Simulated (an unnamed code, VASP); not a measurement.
# Ru in VASP and in the unnamed code

```
CELL_PARAMETERS angstrom
2.67784 0.00000 0.00000
-1.33892 2.31908 0.00000
0.00000 0.00000 4.21520
ATOMIC_POSITIONS crystal
Ru 0.33333 0.66667 0.25000
Ru 0.66667 0.33333 0.75000
```

Alike in both runs: functional LDA; k mesh 13 × 13 × 8; occupations fermi-dirac, width 0.05 eV; collinear spin.

The unnamed code relaxed the structure, and its values are those at the end. VASP's run is a single point on that final structure, the one shown.

|  | VASP | unnamed code |
| --- | --- | --- |
| version | VASP 6.6.1 | unnamed code |
| potentials or method | VASP PAW LDA potentials, release 64 (Ru_sv) | plane waves (420 eV) with PAW, scalar-relativistic |
| plane-wave cutoff (eV) | 560 | 420 |
| valence electrons in the cell | 32 | 32 |

```csv
,VASP,unnamed code,unnamed code less VASP
pressure (GPa),0.5,0.0,-0.54
net moment per atom (μB),0.00,0.00,0.000
```

The unnamed code warns that its potentials were made for another functional, while VASP's fit it. LDA's correlation is that of Perdew and Zunger in VASP and of Perdew and Wang (1992) in the unnamed code. The unnamed code's warnings: seeded moment not kept.
